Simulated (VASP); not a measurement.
# Pt in VASP: single point with r2SCAN

Aim: the single point of Pt with r2SCAN.

Program: VASP 6.6.1. These are calculated values, not measurements. Logs are shortened: lines on timing, memory, paths and dates and some standing lists are left out, and cuts for length are marked.

## Step 1: The cell of the first run

The typed cell holds 2 atoms: a = 3.538 Å, b = 3.538 Å, c = 3.591 Å, α = 90.00°, β = 90.00°, γ = 135.63°.

## Step 2: Single point, r2SCAN, collinear spin (15.72 Å³/atom)

Contents of POSCAR:

```
Pt
1.0
   -2.1408253712      2.4925266574      1.3128017414
    2.4925266574     -2.1408253712      1.3128017414
    2.4946470662      2.4946470662     -0.6686601916
Pt
2
Direct
    0.0147791140      0.9852208860      1.0000000000
    0.7352208860      0.2647791140      0.5000000000
```

Contents of INCAR.step1:

```
SYSTEM = Pt
PREC     = Accurate       ! precision mode
ENCUT    = 520            ! plane-wave cutoff, eV
ISMEAR   = -1             ! smearing method
SIGMA    = 0.05           ! smearing width, eV
LREAL    = .False.        ! projectors in reciprocal space
LASPH    = .True.         ! aspherical terms in the spheres
NELM     = 150            ! most SCF steps
ISPIN    = 2              ! spin polarisation
MAGMOM   = 1 1            ! initial moments
LMAXMIX  = 4              ! l up to which the mixer works
NBANDS   = 21             ! bands
GGA      = PE             ! functional
ALGO     = Normal         ! electronic algorithm
EDIFF    = 1E-4           ! SCF threshold, eV
LWAVE    = .True.         ! write WAVECAR
LCHARG   = .False.        ! write CHGCAR
KPAR     = 4
```

Contents of INCAR.step2:

```
SYSTEM = Pt
PREC     = Accurate       ! precision mode
ENCUT    = 520            ! plane-wave cutoff, eV
EDIFF    = 1E-6           ! SCF threshold, eV
ISMEAR   = -1             ! smearing method
SIGMA    = 0.05           ! smearing width, eV
LREAL    = .False.        ! projectors in reciprocal space
LASPH    = .True.         ! aspherical terms in the spheres
NELM     = 150            ! most SCF steps
ALGO     = Normal         ! electronic algorithm
ISIF     = 2              ! what is computed and relaxed
LWAVE    = .False.        ! write WAVECAR
LCHARG   = .True.         ! write CHGCAR
ISPIN    = 2              ! spin polarisation
MAGMOM   = 1 1            ! initial moments
LORBIT   = 11             ! projections on sites
LMAXMIX  = 4              ! l up to which the mixer works
METAGGA  = R2SCAN         ! meta-GGA
LMIXTAU  = .True.       
LVHAR    = .True.       
NBANDS   = 21             ! bands
ISTART   = 1            
KPAR     = 4
```

Contents of KPOINTS:

```
regular mesh
0
Gamma
  14 14 10
  0 0 0
```

Potentials or basis: VASP PAW PBE potentials, release 64 (Pt).

Started as:

```bash
$ cat potpaw_PBE.64/Pt/POTCAR > POTCAR
$ cp INCAR.step1 INCAR
$ mpirun -np 4 vasp_std > vasp.out
$ cp INCAR.step2 INCAR
$ mpirun -np 4 vasp_std > vasp.out
```

OUTCAR:

```text
SYSTEM = Pt
   PREC = Accurate
   ENCUT = 520
   EDIFF = 1E-6
   ISMEAR = -1
   LREAL = .False.
   LASPH = .True.
   NELM = 150
   ISIF = 2
   ISPIN = 2
   LORBIT = 11
   METAGGA = R2SCAN
   ISTART = 1

 ion  position               nearest neighbor table
   1  0.015  0.985  0.000-   2 2.56   2 2.56   2 2.66   2 2.66   2 2.66   2 2.66
   2  0.735  0.265  0.500-   1 2.56   1 2.56   1 2.66   1 2.66   1 2.66   1 2.66

  LATTYP: Found a base centered monoclinic cell.
 ALAT       =     2.6722988677
 B/A-ratio  =     2.4520271132
 C/A-ratio  =     1.3437010252
 COS(beta)  =    -0.0000933098

  Lattice vectors:

 A1 = (  -2.1408253712,   2.4925266574,   1.3128017414)
 A2 = (   2.4925266574,  -2.1408253712,   1.3128017414)
 A3 = (   2.4946470662,   2.4946470662,  -0.6686601916)

Analysis of symmetry for initial positions (statically):
=====================================================================
 Subroutine PRICEL returns:
 Original cell was already a primitive cell.

 Routine SETGRP: Setting up the symmetry group for a
 base centered monoclinic supercell.

 Subroutine GETGRP returns: Found  4 space group operations
 (whereof  2 operations were pure point group operations)
 out of a pool of  4 trial point group operations.

The static configuration has the point symmetry C_2 .
 The point group associated with its full space group is C_2h.

Analysis of symmetry for dynamics (positions and initial velocities):
=====================================================================
 Subroutine PRICEL returns:
 Original cell was already a primitive cell.

 Routine SETGRP: Setting up the symmetry group for a
 base centered monoclinic supercell.

 Subroutine GETGRP returns: Found  4 space group operations
 (whereof  2 operations were pure point group operations)
 out of a pool of  4 trial point group operations.

The dynamic configuration has the point symmetry C_2 .
 The point group associated with its full space group is C_2h.

Analysis of structural, dynamic, and magnetic symmetry:
=====================================================================
 Subroutine PRICEL returns:
 Original cell was already a primitive cell.

 Routine SETGRP: Setting up the symmetry group for a
 base centered monoclinic supercell.

 Subroutine GETGRP returns: Found  4 space group operations
 (whereof  2 operations were pure point group operations)
 out of a pool of  4 trial point group operations.

The overall configuration has the point symmetry C_2 .
 The point group associated with its full space group is C_2h.

 Subroutine INISYM returns: Found  4 space group operations
 (whereof  2 operations are pure point group operations),
 and found     1 'primitive' translations

----------------------------------------------------------------------------------------

                                     Primitive cell

  volume of cell :      31.4379

  direct lattice vectors                    reciprocal lattice vectors
    -2.140825371  2.492526657  1.312801741    -0.058639239  0.157187228  0.367664254
     2.492526657 -2.140825371  1.312801741     0.157187228 -0.058639239  0.367664254
     2.494647066  2.494647066 -0.668660192     0.193482389  0.193482389 -0.051834182

  length of vectors
     3.538258162  3.538258162  3.590770728     0.404132885  0.404132885  0.278491745

  position of ions in fractional coordinates (direct lattice)
     0.014779114  0.985220886  1.000000000
     0.735220886  0.264779114  0.500000000

  ion indices of the primitive-cell ions
   primitive index   ion index
                 1           1
                 2           2

----------------------------------------------------------------------------------------

 KPOINTS: regular mesh

Automatic generation of k-mesh.
 Grid dimensions read from file:
 generate k-points for:   14   14   10

 Generating k-lattice:

  Cartesian coordinates                     Fractional coordinates (reciprocal lattice)
    -0.004188517  0.011227659  0.026261732     0.071428571  0.000000000  0.000000000
     0.011227659 -0.004188517  0.026261732     0.000000000  0.071428571  0.000000000
     0.019348239  0.019348239 -0.005183418    -0.000000000 -0.000000000  0.100000000

  Length of vectors
     0.028866635  0.028866635  0.027849174

  Shift w.r.t. Gamma in fractional coordinates (k-lattice)
     0.000000000  0.000000000  0.000000000

 Subroutine IBZKPT returns following result:
 ===========================================

 Found    534 irreducible k-points:

 Following reciprocal coordinates:
            Coordinates               Weight
  0.000000  0.000000  0.000000      1.000000
  0.071429 -0.000000  0.000000      4.000000
  0.142857  0.000000 -0.000000      4.000000
  0.214286  0.000000 -0.000000      4.000000
  0.285714 -0.000000  0.000000      4.000000
  0.357143 -0.000000 -0.000000      4.000000
[... 16 lines left out ...]
  0.214286  0.142857  0.000000      4.000000
  0.285714  0.142857  0.000000      4.000000
 [... further k-points ...]
   k-points           NKPTS =    534   k-points in BZ     NKDIM =    534   number of bands    NBANDS=     21
   number of dos      NEDOS =    301   number of ions     NIONS =      2
   total plane-waves  NPLWV =  21952
   dimension x,y,z NGX =    28 NGY =   28 NGZ =   28
   dimension x,y,z NGXF=    56 NGYF=   56 NGZF=   56
   ions per type =               2
   NGX,Y,Z   is equivalent  to a cutoff of  13.16, 13.16, 12.96 a.u.
   NGXF,Y,Z  is equivalent  to a cutoff of  26.31, 26.31, 25.93 a.u.
 SYSTEM =  Pt
   PREC   = accura    normal or accurate (medium, high low for compatibility)
   ISTART =      1    job   : 0-new  1-cont  2-samecut
   ICHARG =      0    charge: 1-file 2-atom 10-const
   ISPIN  =      2    spin polarized calculation?
   LNONCOLLINEAR =      F non collinear calculations
   LSORBIT =      F    spin-orbit coupling
   LASPH  =      T    aspherical Exc in radial PAW
   ENCUT  =  520.0 eV  38.22 Ry    6.18 a.u.   6.58  6.58  6.68*2*pi/ulx,y,z
   NELM   =    150;   NELMIN=  2; NELMDL=  0     # of ELM steps
   EDIFF  = 0.1E-05   stopping-criterion for ELM
   LREAL  =      F    real-space projection
   EDIFFG = 0.1E-04   stopping-criterion for IOM
   NSW    =      0    number of steps for IOM
   IBRION =     -1    ionic relax: 0-MD 1-quasi-New 2-CG
   NFREE  =      0    steps in history (QN), initial steepest desc. (CG)
   ISIF   =      2    stress and relaxation
   ISYM   =      2    0-nonsym 1-usesym 2-fastsym
   POTIM  = 0.5000    time-step for ionic-motion
   TEBEG  =    0.0;   TEEND  =   0.0 temperature during run
   PSTRESS=    0.0 pullay stress
   NELECT =      20.0000    total number of electrons
   NUPDOWN=      -1.0000    fix difference up-down
   EMIN   =  10.00;   EMAX   =-10.00  energy-range for DOS
   EFERMI =   0.00;   METHOD = LEGACY
   ISMEAR =    -1;   SIGMA  =   0.05  broadening in eV -4-tet -1-fermi 0-gaus
   EFERMI_NEDOS =   21; number of points for ismear=-14 and -15
   IALGO  =     38    algorithm
   IMIX   =      4    mixing-type and parameters
     AMIX     =   0.40;   BMIX     =  1.00
     AMIX_MAG =   1.60;   BMIX_MAG =  1.00
  volume/ion in A,a.u.               =      15.72       106.08
  Fermi-wavevector in a.u.,A,eV,Ry     =   1.407993  2.660721 26.972792  1.982444
  Thomas-Fermi vector in A             =   2.530196
   LORBIT       =     11    0 simple, 1 ext, 2 COOP (PROOUT), +10 PAW based schemes
   METAGGA = R2SCAN    functional components
   LHFCALC =     F    Hartree Fock is set to
   AEXX    =    0.0000 exact exchange contribution
   IVDW    =     0    specifies the selected vdW correction
   LEPSILON=     F    determine dielectric tensor
   LRPA    =     F    only Hartree local field effects (RPA)
 spin polarized calculation
  energy-cutoff  :      520.00
  volume of cell :       31.44
 maximum number of plane-waves:       861
   NGX = 13   NGY = 13   NGZ = 13

 number of electron      19.9999999 magnetization      -0.0000047

 number of electron      19.9999999 magnetization       0.0000050

 Free energy of the ion-electron system (eV)
  ---------------------------------------------------
  ext. energy  EPLUGINS =         0.00000000
  ---------------------------------------------------
  free energy    TOTEN  =      -102.71659614 eV

  energy without entropy =     -102.69952295  energy(sigma->0) =     -102.70805955

 E-fermi :  10.5176     XC(G=0): -14.2027

 val. band max:       10.5174815878   @ k =   0.2143   0.0714   0.4000
 cond. band min:      10.5176370513   @ k =  -0.0714  -0.2143   0.4000
 fundamental gap:      0.0001554634
 Fermi energy:        10.5175525430

 spin component 1

 k-point     1 :       0.0000    0.0000    0.0000
  band No.  band energies     occupation
      1       0.2922      1.00000
      2       3.2853      1.00000
      3       4.2470      1.00000
      4       4.3717      1.00000
      5       5.5219      1.00000
      6       8.0914      1.00000
[... 13 lines left out ...]
     20      32.6733      0.00000
     21      33.4779      0.00000
[... 529 lines left out ...]
 k-point    24 :       0.2857    0.1429    0.0000
  band No.  band energies     occupation
      1       3.4810      1.00000
      2       4.0114      1.00000
      3       4.1980      1.00000
      4       5.5687      1.00000
      5       5.6699      1.00000
      6       6.8486      1.00000
[... 13 lines left out ...]
     20      30.3263      0.00000
     21      30.6595      0.00000

 [... further k-points ...]

 spin component 2

 k-point     1 :       0.0000    0.0000    0.0000
  band No.  band energies     occupation
      1       0.2922      1.00000
      2       3.2853      1.00000
      3       4.2470      1.00000
      4       4.3717      1.00000
      5       5.5219      1.00000
      6       8.0914      1.00000
[... 13 lines left out ...]
     20      32.6733      0.00000
     21      33.4779      0.00000
[... 529 lines left out ...]
 k-point    24 :       0.2857    0.1429    0.0000
  band No.  band energies     occupation
      1       3.4810      1.00000
      2       4.0114      1.00000
      3       4.1980      1.00000
      4       5.5687      1.00000
      5       5.6699      1.00000
      6       6.8486      1.00000
[... 13 lines left out ...]
     20      30.3263      0.00000
     21      30.6595      0.00000

 [... further k-points ...]
[... 5 lines left out ...]
  --------------------------------------------------------------------------------------
  -------------------------------------------------------------------------------------
  Total        2.2979129      2.2979129      2.2916153      0.1469087     -0.0203637     -0.0203636
  in kB      117.1092341    117.1092341    116.7882905      7.4869529     -1.0377991     -1.0377967
  external PRESSURE =     117.0022529 kB  Pullay stress =       0.0000000 kB

 VOLUME and BASIS-vectors are now :
 -----------------------------------------------------------------------------
  energy-cutoff  :      520.00
  volume of cell :       31.44
      direct lattice vectors                 reciprocal lattice vectors
    -2.140825371  2.492526657  1.312801741    -0.058639239  0.157187228  0.367664254
     2.492526657 -2.140825371  1.312801741     0.157187228 -0.058639239  0.367664254
     2.494647066  2.494647066 -0.668660192     0.193482389  0.193482389 -0.051834182

 POSITION                                       TOTAL-FORCE (eV/Angst)
 -----------------------------------------------------------------------------------
      2.42405     -2.07235      1.31280        -0.000874      0.000874      0.000000
      0.33331      2.51304      0.97847         0.000874     -0.000874     -0.000000
 -----------------------------------------------------------------------------------
    total drift:                                0.000000     -0.000000     -0.000000

  FREE ENERGIE OF THE ION-ELECTRON SYSTEM (eV)
  ---------------------------------------------------
  free  energy   TOTEN  =      -102.7165961383 eV

  energy  without entropy=     -102.6995229519  energy(sigma->0) =     -102.70805955

 total charge

# of ion       s       p       d       tot
------------------------------------------
    1        0.709   0.605   8.073   9.386
    2        0.709   0.605   8.073   9.386
--------------------------------------------------
tot          1.417   1.209  16.146  18.772

 magnetization (x)

# of ion       s       p       d       tot
------------------------------------------
    1        0.000  -0.000  -0.000  -0.000
    2        0.000  -0.000  -0.000  -0.000
--------------------------------------------------
tot          0.000  -0.000  -0.000  -0.000
```

Run time: 19 min. Hardware: 4 MPI ranks of Oxide Virtual Turin-like, shared host; peak memory 0.53 GiB.

What came out:

```yaml
Free_energy: -102.7166 eV
Pressure: 11.7 GPa
Band_gap_on_the_k_mesh: zero (filled and empty bands overlap)
Net_moment: 0.00 μB per cell
Valence_electrons_inside_the_program's_atomic_spheres: Pt 9.39
```

Levels at points of the mesh, in eV from the Fermi level:
Spin up:
```tsv
k point	band 8	band 9	band 10	band 11	band 12	band 13
(0.00, 0.00, 0.00)	-1.94	-1.05	-0.51	0.98	4.20	7.13
(0.50, 0.00, 0.00)	-2.16	-1.33	0.42	2.12	3.81	6.43
(0.50, 0.50, 0.00)	-2.63	-1.89	-0.85	-0.24	0.10	12.18
(0.00, 0.00, 0.50)	-2.78	-2.33	-2.33	0.27	0.27	12.81
(0.50, 0.00, 0.50)	-2.22	-0.34	-0.33	3.04	3.04	7.84
(0.50, 0.50, 0.50)	-2.23	-1.14	-1.14	-0.80	-0.80	5.14
```
Spin down:
```csv
k point,band 7,band 8,band 9,band 10,band 11,band 12,band 13,band 14
"(0.00, 0.00, 0.00)",-2.15,-1.94,-1.05,-0.51,0.98,4.20,7.13,11.21
"(0.50, 0.00, 0.00)",-2.23,-2.16,-1.33,0.42,2.12,3.81,6.43,12.03
"(0.50, 0.50, 0.00)",-3.32,-2.63,-1.89,-0.85,-0.24,0.10,12.18,12.49
"(0.00, 0.00, 0.50)",-2.78,-2.78,-2.33,-2.33,0.27,0.27,12.81,12.81
"(0.50, 0.00, 0.50)",-2.22,-2.22,-0.34,-0.33,3.04,3.04,7.84,7.84
"(0.50, 0.50, 0.50)",-2.23,-2.23,-1.14,-1.14,-0.80,-0.80,5.14,5.14
```

Caveat: the cell stands under pressure; the PAW data sets were made with another functional, which shifts forces and pressure a little; spin-orbit coupling is left out, which moves the levels of the heavy elements.
